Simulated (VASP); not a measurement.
# WS2 in VASP: single point with LDA

Aim: the single point of WS2 with LDA.

Program: VASP 6.6.1. These are calculated values, not measurements. Logs are shortened: lines on timing, memory, paths and dates and some standing lists are left out, and cuts for length are marked.

## 1. The cell of the first run

The cell holds a slab with vacuum, 3 atoms: a = 3.126 Å, b = 3.126 Å, c = 24.853 Å, α = 90.00°, β = 90.00°, γ = 120.00°.

## 2. Single point, LDA

INCAR

```
SYSTEM = WS2
PREC = Accurate ; ENCUT = 400
EDIFF = 1E-6 ; ISMEAR = 0
SIGMA = 0.04 ; LREAL = .False.
LASPH = .True. ; NELM = 120
ALGO = Normal ; ISIF = 2
LWAVE = .False. ; LCHARG = .False.
LDIPOL = .True. ; IDIPOL = 3
DIPOL = 0.5 0.5 0.624 ; NBANDS = 20
GGA_COMPAT = .False. ; NELMDL = -8
```

KPOINTS

```
regular mesh
0
Gamma
  12 12 1
  0 0 0
```

POSCAR

```
WS2
1.0
    3.1258070881      0.0000000000      0.0000000000
   -1.5629035440      2.7070283456      0.0000000000
    0.0000000000      0.0000000000     24.8530832732
S W
2 1
Direct
    0.6666666667      0.3333333333      0.5592981179
    0.6666666667      0.3333333333      0.6882514135
    0.3333333333      0.6666666667      0.6257434499
```

Potentials or basis: VASP PAW LDA potentials, release 64 (S, W_sv).

Command:

```sh
$ cat potpaw_LDA.64/S/POTCAR potpaw_LDA.64/W_sv/POTCAR > POTCAR
$ mpirun -np 1 vasp_std > vasp.out
```

OUTCAR:

```text
SYSTEM = WS2
   PREC = Accurate
   ENCUT = 400
   EDIFF = 1E-6
   ISMEAR = 0
   LREAL = .False.
   LASPH = .True.
   NELM = 120
   ISIF = 2
   NELMDL = -8

 ion  position               nearest neighbor table
   1  0.667  0.333  0.559-   3 2.45   3 2.45   3 2.45
   2  0.667  0.333  0.688-   3 2.38   3 2.38   3 2.38
   3  0.333  0.667  0.626-   2 2.38   2 2.38   2 2.38   1 2.45   1 2.45   1 2.45

  LATTYP: Found a hexagonal cell.
 ALAT       =     3.1258070881
 C/A-ratio  =     7.9509331743

  Lattice vectors:

 A1 = (   3.1258070881,   0.0000000000,   0.0000000000)
 A2 = (  -1.5629035440,   2.7070283456,   0.0000000000)
 A3 = (   0.0000000000,   0.0000000000,  24.8530832732)

Analysis of symmetry for initial positions (statically):
=====================================================================
 Subroutine PRICEL returns:
 Original cell was already a primitive cell.

 Routine SETGRP: Setting up the symmetry group for a
 hexagonal supercell.

 Subroutine GETGRP returns: Found  6 space group operations
 (whereof  6 operations were pure point group operations)
 out of a pool of 24 trial point group operations.

The static configuration has the point symmetry C_3v.

Analysis of symmetry for dynamics (positions and initial velocities):
=====================================================================
 Subroutine PRICEL returns:
 Original cell was already a primitive cell.

 Routine SETGRP: Setting up the symmetry group for a
 hexagonal supercell.

 Subroutine GETGRP returns: Found  6 space group operations
 (whereof  6 operations were pure point group operations)
 out of a pool of 24 trial point group operations.

The dynamic configuration has the point symmetry C_3v.

 Subroutine INISYM returns: Found  6 space group operations
 (whereof  6 operations are pure point group operations),
 and found     1 'primitive' translations

----------------------------------------------------------------------------------------

                                     Primitive cell

  volume of cell :     210.2981

  direct lattice vectors                    reciprocal lattice vectors
     3.125807088  0.000000000  0.000000000     0.319917376  0.184704383  0.000000000
    -1.562903544  2.707028346  0.000000000     0.000000000  0.369408766  0.000000000
     0.000000000  0.000000000 24.853083273     0.000000000  0.000000000  0.040236456

  length of vectors
     3.125807088  3.125807088 24.853083273     0.369408766  0.369408766  0.040236456

  position of ions in fractional coordinates (direct lattice)
     0.666666667  0.333333333  0.559298118
     0.666666667  0.333333333  0.688251413
     0.333333333  0.666666667  0.625743450

  ion indices of the primitive-cell ions
   primitive index   ion index
                 1           1
                 2           2
                 3           3

----------------------------------------------------------------------------------------

 KPOINTS: regular mesh

Automatic generation of k-mesh.
 Grid dimensions read from file:
 generate k-points for:   12   12    1

 Generating k-lattice:

  Cartesian coordinates                     Fractional coordinates (reciprocal lattice)
     0.026659781  0.015392032  0.000000000     0.083333333  0.000000000  0.000000000
     0.000000000  0.030784064  0.000000000     0.000000000  0.083333333  0.000000000
     0.000000000  0.000000000  0.040236456     0.000000000  0.000000000  1.000000000

  Length of vectors
     0.030784064  0.030784064  0.040236456

  Shift w.r.t. Gamma in fractional coordinates (k-lattice)
     0.000000000  0.000000000  0.000000000

 Subroutine IBZKPT returns following result:
 ===========================================

 Found     19 irreducible k-points:

 Following reciprocal coordinates:
            Coordinates               Weight
  0.000000  0.000000  0.000000      1.000000
  0.083333  0.000000  0.000000      6.000000
  0.166667  0.000000  0.000000      6.000000
  0.250000  0.000000  0.000000      6.000000
  0.333333  0.000000  0.000000      6.000000
  0.416667  0.000000  0.000000      6.000000
[... 11 lines left out ...]
  0.333333  0.250000  0.000000     12.000000
  0.333333  0.333333  0.000000      2.000000
   k-points           NKPTS =     19   k-points in BZ     NKDIM =     19   number of bands    NBANDS=     20
   number of dos      NEDOS =    301   number of ions     NIONS =      3
   total plane-waves  NPLWV =  64800
   dimension x,y,z NGX =    20 NGY =   20 NGZ =  162
   dimension x,y,z NGXF=    40 NGYF=   40 NGZF=  324
   ions per type =               2   1
   NGX,Y,Z   is equivalent  to a cutoff of  10.64, 10.64, 10.84 a.u.
   NGXF,Y,Z  is equivalent  to a cutoff of  21.27, 21.27, 21.67 a.u.
 SYSTEM =  WS2
   PREC   = accura    normal or accurate (medium, high low for compatibility)
   ISTART =      0    job   : 0-new  1-cont  2-samecut
   ICHARG =      2    charge: 1-file 2-atom 10-const
   ISPIN  =      1    spin polarized calculation?
   LNONCOLLINEAR =      F non collinear calculations
   LSORBIT =      F    spin-orbit coupling
   LASPH  =      T    aspherical Exc in radial PAW
   ENCUT  =  400.0 eV  29.40 Ry    5.42 a.u.   5.10  5.10 40.53*2*pi/ulx,y,z
   NELM   =    120;   NELMIN=  2; NELMDL= -8     # of ELM steps
   EDIFF  = 0.1E-05   stopping-criterion for ELM
   LREAL  =      F    real-space projection
   EDIFFG = 0.1E-04   stopping-criterion for IOM
   NSW    =      0    number of steps for IOM
   IBRION =     -1    ionic relax: 0-MD 1-quasi-New 2-CG
   NFREE  =      0    steps in history (QN), initial steepest desc. (CG)
   ISIF   =      2    stress and relaxation
   ISYM   =      2    0-nonsym 1-usesym 2-fastsym
   POTIM  = 0.5000    time-step for ionic-motion
   TEBEG  =    0.0;   TEEND  =   0.0 temperature during run
   PSTRESS=    0.0 pullay stress
   NELECT =      26.0000    total number of electrons
   NUPDOWN=      -1.0000    fix difference up-down
   EMIN   =  10.00;   EMAX   =-10.00  energy-range for DOS
   EFERMI =   0.00;   METHOD = LEGACY
   ISMEAR =     0;   SIGMA  =   0.04  broadening in eV -4-tet -1-fermi 0-gaus
   EFERMI_NEDOS =   21; number of points for ismear=-14 and -15
   IALGO  =     38    algorithm
   IMIX   =      4    mixing-type and parameters
     AMIX     =   0.40;   BMIX     =  1.00
     AMIX_MAG =   1.60;   BMIX_MAG =  1.00
  volume/ion in A,a.u.               =      70.10       473.05
  Fermi-wavevector in a.u.,A,eV,Ry     =   0.815557  1.541179  9.049682  0.665133
  Thomas-Fermi vector in A             =   1.925666
   LORBIT       =      0    0 simple, 1 ext, 2 COOP (PROOUT), +10 PAW based schemes
   GGA     = CA    functional components
   LHFCALC =     F    Hartree Fock is set to
   AEXX    =    0.0000 exact exchange contribution
   IVDW    =     0    specifies the selected vdW correction
   LEPSILON=     F    determine dielectric tensor
   LRPA    =     F    only Hartree local field effects (RPA)
 non-spin polarized calculation
 Gauss-broadening in eV      SIGMA  =   0.04
  energy-cutoff  :      400.00
  volume of cell :      210.30
 maximum number of plane-waves:      3861
   NGX = 11   NGY = 11   NGZ = 81

 dipolmoment           0.000000      0.000000     -0.004094 electrons x Angstroem

 number of electron      26.0000005 magnetization

 dipolmoment           0.000000      0.000000      0.002223 electrons x Angstroem

 Free energy of the ion-electron system (eV)
  ---------------------------------------------------
  ext. energy  EPLUGINS =         0.00000000
  ---------------------------------------------------
  free energy    TOTEN  =       -26.08248856 eV

  energy without entropy =      -26.08248856  energy(sigma->0) =      -26.08248856

 E-fermi :  -2.3139     XC(G=0):  -3.2542

 val. band max:       -2.7021851568   @ k =   0.3333   0.3333   0.0000
 cond. band min:      -0.8650986595   @ k =   0.1667   0.1667   0.0000
 fundamental gap:      1.8370864973
 Fermi energy:        -2.3139269973

 k-point     1 :       0.0000    0.0000    0.0000
  band No.  band energies     occupation
      1     -76.2071      2.00000
      2     -40.7504      2.00000
      3     -40.5183      2.00000
      4     -40.5183      2.00000
      5     -17.4656      2.00000
      6     -15.8835      2.00000
[... 12 lines left out ...]
     19       2.8014      0.00000
     20       3.1255      0.00000

 k-point     2 :       0.0833    0.0000    0.0000
  band No.  band energies     occupation
      1     -76.2056      2.00000
      2     -40.7454      2.00000
      3     -40.5462      2.00000
      4     -40.5248      2.00000
      5     -17.3434      2.00000
      6     -15.8340      2.00000
[... 12 lines left out ...]
     19       2.9477      0.00000
     20       3.3992      0.00000

 k-point     3 :       0.1667    0.0000    0.0000
  band No.  band energies     occupation
      1     -76.2015      2.00000
      2     -40.7318      2.00000
      3     -40.6216      2.00000
      4     -40.5423      2.00000
      5     -16.9950      2.00000
      6     -15.6925      2.00000
[... 12 lines left out ...]
     19       3.3620      0.00000
     20       3.8816      0.00000

 k-point     4 :       0.2500    0.0000    0.0000
  band No.  band energies     occupation
      1     -76.1959      2.00000
      2     -40.7241      2.00000
      3     -40.7123      2.00000
      4     -40.5663      2.00000
      5     -16.4754      2.00000
      6     -15.4819      2.00000
[... 314 lines left out ...]
 k-point    18 :       0.3333    0.2500    0.0000
  band No.  band energies     occupation
      1     -76.1827      2.00000
      2     -40.8519      2.00000
      3     -40.7319      2.00000
      4     -40.6686      2.00000
      5     -14.9984      2.00000
      6     -14.7394      2.00000
[... 12 lines left out ...]
     19       5.1260      0.00000
     20       6.3917      0.00000

 k-point    19 :       0.3333    0.3333    0.0000
  band No.  band energies     occupation
      1     -76.1820      2.00000
      2     -40.8185      2.00000
      3     -40.7824      2.00000
      4     -40.6661      2.00000
      5     -14.9220      2.00000
      6     -14.6591      2.00000
[... 12 lines left out ...]
     19       4.5549      0.00000
     20       6.5593      0.00000

------------------------ aborting loop because EDIFF is reached ----------------------------------------

 vacuum level on the upper side and lower side of the slab       (xc-potential included)         0.012        -0.034

  FORCE on cell =-STRESS in cart. coord.  units (eV):
  Direction    XX          YY          ZZ          XY          YZ          ZX
  --------------------------------------------------------------------------------------
  -------------------------------------------------------------------------------------
  Total       -0.7553196     -0.7553196     -2.4751365     -0.0000000      0.0000000     -0.0000000
  in kB       -5.7544801     -5.7544801    -18.8570818     -0.0000000      0.0000000     -0.0000000
  external PRESSURE =     -10.1220140 kB  Pullay stress =       0.0000000 kB

 VOLUME and BASIS-vectors are now :
 -----------------------------------------------------------------------------
  energy-cutoff  :      400.00
  volume of cell :      210.30
      direct lattice vectors                 reciprocal lattice vectors
     3.125807088  0.000000000  0.000000000     0.319917376  0.184704383  0.000000000
    -1.562903544  2.707028346  0.000000000     0.000000000  0.369408766  0.000000000
     0.000000000  0.000000000 24.853083273     0.000000000  0.000000000  0.040236456

 POSITION                                       TOTAL-FORCE (eV/Angst)
 -----------------------------------------------------------------------------------
      1.56290      0.90234     13.90028        -0.000000      0.000000      1.502187
      1.56290      0.90234     17.10517         0.000000      0.000000      0.021293
     -0.00000      1.80469     15.55165         0.000000     -0.000000     -1.523480
 -----------------------------------------------------------------------------------
    total drift:                                0.000001     -0.000001     -0.000203

  FREE ENERGIE OF THE ION-ELECTRON SYSTEM (eV)
  ---------------------------------------------------
  free  energy   TOTEN  =       -26.0824885627 eV

  energy  without entropy=      -26.0824885627  energy(sigma->0) =      -26.08248856

 vacuum level on the upper side and lower side of the slab         3.191         3.143
```

It took 2.5 min on 1 thread of Intel Xeon 8259CL, shared host; peak memory 0.22 GiB.

What came out:

```
Free energy            : -26.0825 eV
Largest force          : 1.523 eV/Å
Band gap on the k mesh : 1.84 eV (least direct gap 2.11 eV)
```

Forces on the atoms (eV/Å):
```
S    0.000  0.000  1.502
S    0.000  0.000  0.021
W    0.000  0.000 -1.523
```

Levels at points of the mesh, in eV from the valence-band top:
| k point | band 11 | band 12 | band 13 | band 14 | band 15 | band 16 |
| --- | --- | --- | --- | --- | --- | --- |
| (0.00, 0.00, 0.00) | -1.35 | -1.35 | -0.30 | 2.90 | 2.90 | 3.23 |
| (0.50, 0.00, 0.00) | -2.28 | -1.00 | -0.94 | 3.09 | 3.36 | 3.99 |

Caveat: spin-orbit coupling is left out, which moves the levels of the heavy elements.
